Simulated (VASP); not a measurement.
Here is a VASP 6.6.1 calculation.

Contents of INCAR:

```
SYSTEM = MgGeSb2
PREC     = Accurate       ! precision mode
ENCUT    = 520            ! plane-wave cutoff, eV
EDIFF    = 1E-6           ! SCF threshold, eV
ISMEAR   = -1             ! smearing method
SIGMA    = 0.02           ! smearing width, eV
LREAL    = .FALSE.        ! projectors in reciprocal space
LASPH    = .TRUE.         ! aspherical terms in the spheres
NELM     = 100            ! most SCF steps
ALGO     = Normal         ! electronic algorithm
ISIF     = 2              ! what is computed and relaxed
LWAVE    = .FALSE.        ! write WAVECAR
LCHARG   = .FALSE.        ! write CHGCAR
GGA      = PE             ! functional
NBANDS   = 36             ! bands
```

Contents of KPOINTS:

```
regular mesh
0
G
  6 6 2
  0 0 0
```

The input POSCAR:

```
MgGeSb2
1.0
    4.5661621191      0.0000000000      0.0000000000
    0.0000000000      4.5661621191      0.0000000000
    0.0000000000      0.0000000000     13.3932723765
Mg Sb Ge
2 4 2
Direct
    0.5000000000      0.0000000000      0.8712861862
    0.0000000000      0.5000000000      0.1287138138
    0.5000000000      0.5000000000      0.0000000000
    0.0000000000      0.0000000000      0.2621285909
    0.5000000000      0.5000000000      0.5000000000
    0.0000000000      0.0000000000      0.7378714091
    0.5000000000      0.0000000000      0.3791555484
    0.0000000000      0.5000000000      0.6208444516
```

Potentials or basis: VASP PAW PBE potentials, release 64 (Mg, Sb, Ge_d).

The run is started by

```console
$ cat potpaw_PBE.64/Mg/POTCAR potpaw_PBE.64/Sb/POTCAR potpaw_PBE.64/Ge_d/POTCAR > POTCAR
$ mpirun -np 1 vasp_std > vasp.out
```

**Question.** What does it give for the band gap on the k mesh?

**Answer.** Zero (bands 26 and 27 overlap by 0.29 eV).

**Question.** Estimate the pressure.

**Answer.** -1.9 GPa.

**Question.** Predict the largest force.

**Answer.** 0.047 eV/Å.

Forces on the atoms (eV/Å):
```
Mg   0.000  0.000 -0.015
Mg   0.000  0.000  0.015
Sb   0.000  0.000  0.000
Sb   0.000  0.000  0.047
Sb   0.000  0.000  0.000
Sb   0.000  0.000 -0.047
Ge   0.000  0.000 -0.026
Ge   0.000  0.000  0.026
```

Caveat: semilocal functionals underestimate gaps, and a narrow one can read as zero; spin-orbit coupling is left out, which moves the levels of the heavy elements.

The PBE single point behind this (8 atoms in its input) took 2.1 min on one MPI rank of AMD EPYC 9R45 (Zen 5). The host was shared, so the time is rough.
